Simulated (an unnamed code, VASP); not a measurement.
PbO2: VASP beside the unnamed code

```xyz
6
Lattice="5.0807 0.0000 0.0000 0.0000 5.0807 0.0000 0.0000 0.0000 3.4424" Properties=species:S:1:pos:R:3 pbc="T T T"
Pb    0.0000    0.0000    0.0000
Pb    2.5403    2.5403    1.7212
O     1.5648    1.5648    0.0000
O     0.9755    4.1052    1.7212
O     3.5158    3.5158    0.0000
O     4.1052    0.9755    1.7212
```

Alike in both runs: task relaxation of cell and atoms; functional PBE; k mesh 8 × 8 × 12; occupations gaussian, width 0.1 eV; no spin polarisation.

```csv
,VASP,unnamed code
version,VASP 6.6.1,unnamed code
potentials or method,"VASP PAW PBE potentials, release 64 (Pb_d, O)","scalar-relativistic, plane waves, PAW"
plane-wave cutoff (eV),600,420
valence electrons in the cell,52,52
```

The unnamed code gave:

| Quantity | Value |
| --- | --- |
| gap on the k mesh at the Fermi level, each at its own relaxed structure (eV) | none |
| relaxed volume (Å³/atom) | 14.82 |
| relaxed length of the cell vector where the two differ most in proportion (Å) | 3.444 |

Estimate VASP's values.

gap on the k mesh at the Fermi level, each at its own relaxed structure (eV): none; relaxed volume (Å³/atom): 14.84; relaxed length of the cell vector where the two differ most in proportion (Å): 3.446.

A gap of «none» marks a metal or a gap that the smearing closes.

Neither program's run includes spin-orbit coupling.

How long it took:

|  | VASP | unnamed code |
| --- | --- | --- |
| wall time | not given | 48 s |
| run on | 1 core | 1 thread |
| processor | Intel Xeon 6975P-C (Granite Rapids) | Intel Xeon Platinum 8375C (Ice Lake) |
| launch command | `mpirun -np 1 vasp_std > vasp.out` | `dft run input.yaml --threads 1 --pin off --max-ram 2560MiB --backend cpu --events-out ev --progress --plain --runs-dir out` |

Each run was timed once on a shared host, so it is rough. The unnamed code's time covers its whole relaxation, of 3 steps. The unnamed code was a development build.
